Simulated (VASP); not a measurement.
Wanted: the native input for a VASP 6.6.1 run.

```
Task                   : single point
Functional             : PBE
Potentials or basis    : VASP PAW PBE potentials, release 64 (Be, Cr_pv)
Cutoff                 : 520 eV
k mesh                 : 14 × 14 × 14
Occupations            : gaussian, width 0.1 eV
Spin                   : no spin polarisation
Dipole correction      : no
Further INCAR settings : ALGO = Fast; EDIFF = 1e-06; NBANDS = 17
```

The structure of Be3Cr lies in POSCAR:

```
Be3Cr
1.0
    3.2732461613      0.0000000000      0.0000000000
    0.0000000000      3.2732461613      0.0000000000
    0.0000000000      0.0000000000      3.2732461613
Be Cr
3 1
Direct
    0.0000000000      0.5000000000      0.5000000000
    0.5000000000      0.0000000000      0.5000000000
    0.5000000000      0.5000000000      0.0000000000
    0.0000000000      0.0000000000      0.0000000000
```

These files were run (other wordings do the same):

INCAR

```
  PREC = Accurate
  ENCUT = 520
  EDIFF = 1E-6
  ISMEAR = 0
  SIGMA = 0.1
  LREAL = F
  LASPH = T
  NELM = 100
  ALGO = Fast
  ISIF = 2
  LWAVE = F
  LCHARG = F
  GGA = PE
  NBANDS = 17
```

KPOINTS

```
Automatic mesh
0
Gamma
  14 14 14
```

Potentials or basis: VASP PAW PBE potentials, release 64 (Be, Cr_pv).

Run with:

```console
$ cat potpaw_PBE.64/Be/POTCAR potpaw_PBE.64/Cr_pv/POTCAR > POTCAR
$ mpirun -np 1 vasp_std > vasp.out
```

Results of the run:

| Property | Result |
| --- | --- |
| Pressure | 0.1 GPa |
| Band gap on the k mesh | zero (bands 9 and 10 overlap by 2.55 eV) |

Caveat: the run has no spin polarisation.

Run time: 24 s on 1 thread of Intel(R) Xeon(R) 6975P-C (Granite Rapids), with other jobs on the host, peak memory 0.19 GiB.
